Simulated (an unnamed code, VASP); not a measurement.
One calculation of Ti3NO2, two programs

```xyz
6
Lattice="4.9488 0.0000 0.0000 -2.4744 4.2858 0.0000 0.0000 0.0000 2.7689" Properties=species:S:1:pos:R:3 pbc="T T T"
Ti   -1.6667    2.8869    0.0000
Ti    3.3335    0.0000    0.0000
Ti    0.8077    1.3990    0.0000
N     0.0000    0.0000    1.3844
O     2.4744    1.4286    1.3844
O     0.0000    2.8572    1.3844
```

Alike in both runs: task relaxation of cell and atoms; functional PBE; k mesh 12 × 12 × 14; occupations gaussian, width 0.1 eV; no spin polarisation.

```csv
,VASP,unnamed code
version,VASP 6.6.1,unnamed code
potentials or method,"VASP PAW PBE potentials, release 64 (Ti_sv, N, O), cutoff 600 eV","scalar-relativistic, plane waves, PAW"
valence electrons in the cell,53,53
```

|  | VASP | unnamed code | unnamed code less VASP |
| --- | --- | --- | --- |
| gap on the k mesh at the Fermi level, each at its own relaxed structure (eV) | none | none | - |
| relaxed volume (Å³/atom) | 9.80 | 9.79 | -0.016 |
| relaxed cell length with the largest relative difference (Å) | 2.771 | 2.769 | -0.0018 |

A gap of «none» marks a metal or a gap that the smearing closes.

Cost of the runs:

|  | VASP | unnamed code |
| --- | --- | --- |
| wall time | not given | 34 s |
| run on | 1 core | 1 thread |
| processor | Intel Xeon 8259CL | Intel Xeon 6975P-C (Granite Rapids) |
| launch command | `mpirun -np 1 vasp_std > vasp.out` | `dft run input.yaml --threads 1 --pin off --max-ram 2560MiB --backend cpu --events-out ev --progress --plain --runs-dir out` |

Each time is that of a single run on a shared host, so it is rough. The unnamed code's time covers its whole relaxation, of 2 steps. The unnamed code was a development build.
